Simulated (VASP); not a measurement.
Wanted: the native input for a VASP 6.6.1 run.

```yaml
Task: single point
Functional: HSE06
Potentials_or_basis: VASP PAW PBE potentials, release 64 (Sn_d, Se)
Cutoff: 400 eV
k_mesh: 6 × 6 × 1
Occupations: gaussian, width 0.01 eV
Spin: no spin polarisation
Dipole_correction: yes
Grid_for_exact_exchange_PRECFOCK: Normal
Further_INCAR_settings: ALGO = Normal; EDIFF = 1e-06; NBANDS = 20
Share_of_exact_exchange: 0.25
Screening_parameter: 0.2079 1/Å
```

System: SnSe2, a slab with vacuum.

```
Sn Se
1.0
     3.75849    0.00000    0.00000
    -1.87924    3.25495    0.00000
     0.00000    0.00000   30.06503
Sn Se
1 2
Direct
  0.00000 0.00000 0.29935
  0.33333 0.66667 0.35249
  0.66667 0.33333 0.24621
```

This cell differs from its parent crystal: strain -2.0%.

One way to write it, as run:

POSCAR

```
SnSe2
1.0
    3.7584894538      0.0000000000      0.0000000000
   -1.8792447269      3.2549473468      0.0000000000
    0.0000000000      0.0000000000     30.0650267632
Sn Se
1 2
Direct
    0.0000000000      0.0000000000      0.2993511388
    0.3333333333      0.6666666667      0.3524903192
    0.6666666667      0.3333333333      0.2462119584
```

INCAR.step1

```
ALGO     = Normal         # electronic algorithm
DIPOL    = 0.5 0.5 0.299
EDIFF    = 1E-5           # SCF threshold, eV
ENCUT    = 400            # plane-wave cutoff, eV
GGA      = PE             # functional
GGA_COMPAT= False        
IDIPOL   = 3            
ISIF     = 2              # what is computed and relaxed
ISMEAR   = 0              # smearing method
LASPH    = True           # aspherical terms in the spheres
LCHARG   = False          # write CHGCAR
LDIPOL   = True         
LREAL    = False          # projectors in reciprocal space
LWAVE    = True           # write WAVECAR
NBANDS   = 20             # bands
NELM     = 120            # most SCF steps
NELMDL   = -8           
PREC     = Accurate       # precision mode
SIGMA    = 0.01           # smearing width, eV
```

INCAR.step2

```
ALGO     = Normal         # electronic algorithm
DIPOL    = 0.5 0.5 0.299
EDIFF    = 1E-6           # SCF threshold, eV
ENCUT    = 400            # plane-wave cutoff, eV
GGA      = PE             # functional
GGA_COMPAT= False        
HFSCREEN = 0.2079         # screening, 1/A
IDIPOL   = 3            
ISIF     = 2              # what is computed and relaxed
ISMEAR   = 0              # smearing method
ISTART   = 1            
LASPH    = True           # aspherical terms in the spheres
LCHARG   = False          # write CHGCAR
LDIPOL   = True         
LHFCALC  = True           # exact exchange
LREAL    = False          # projectors in reciprocal space
LWAVE    = False          # write WAVECAR
NBANDS   = 20             # bands
NELM     = 120            # most SCF steps
PREC     = Accurate       # precision mode
PRECFOCK = Normal       
SIGMA    = 0.01           # smearing width, eV
```

KPOINTS

```
k-points
0
Gamma
  6 6 1
```

Potentials or basis: VASP PAW PBE potentials, release 64 (Sn_d, Se).

Command:

```sh
$ cat potpaw_PBE.64/Sn_d/POTCAR potpaw_PBE.64/Se/POTCAR > POTCAR
$ cp INCAR.step1 INCAR
$ mpirun -np 1 vasp_std > vasp.out
$ cp INCAR.step2 INCAR
$ mpirun -np 1 vasp_std > vasp.out
```

It gave:

* Largest force: 0.167 eV/Å
* Band gap on the k mesh: 1.44 eV (least direct gap 1.85 eV)

Caveat: the cell differs from its parent crystal (strain -2.0%); the PAW data sets were made with another functional, which shifts forces and pressure a little; spin-orbit coupling is left out, which moves the levels of the heavy elements.

Wall time 24 min on 1 thread of AMD EPYC 9755 128-Core Processor, with other jobs on the host, peak memory 0.48 GiB.
